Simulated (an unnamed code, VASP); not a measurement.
# MgSe: VASP beside the unnamed code

```
Mg Se
1.0
     0.01363    2.72550    2.72550
     2.72550    0.01363    2.72550
     2.73913    2.73913    0.00000
Mg Se
1 1
Direct
  0.00000 0.00000 0.00000
  0.50000 0.50000 0.50000
```

Change from the starting cell: xy shear strain of +1 %, crystal datasets.

Alike in both runs: task electric field gradients; functional PBE; k mesh 8 × 8 × 8; occupations fermi-dirac, width 0.02 eV; no spin polarisation.

```csv
,VASP,unnamed code
version,VASP 6.6.1,unnamed code
potentials or method,"VASP PAW PBE potentials, release 64 (Mg, Se), cutoff 520 eV","all-electron PAW with datasets made for the crystal, scalar-relativistic"
```

The unnamed code gave:

* gap on the k mesh at the Fermi level (eV): 1.77
* pressure (GPa): 2.0
* traceless stress, the component that is largest in VASP (GPa): -0.44
* size of Vzz on the site where it differs most (V/Å²): 6.2

Q: What did VASP give for the same quantities?

A: gap on the k mesh at the Fermi level (eV): 1.75; pressure (GPa): 1.9; traceless stress, the component that is largest in VASP (GPa): -0.44; size of Vzz on the site where it differs most (V/Å²): 6.0.

The unnamed code ran all-electron here, and VASP with PAW potentials.
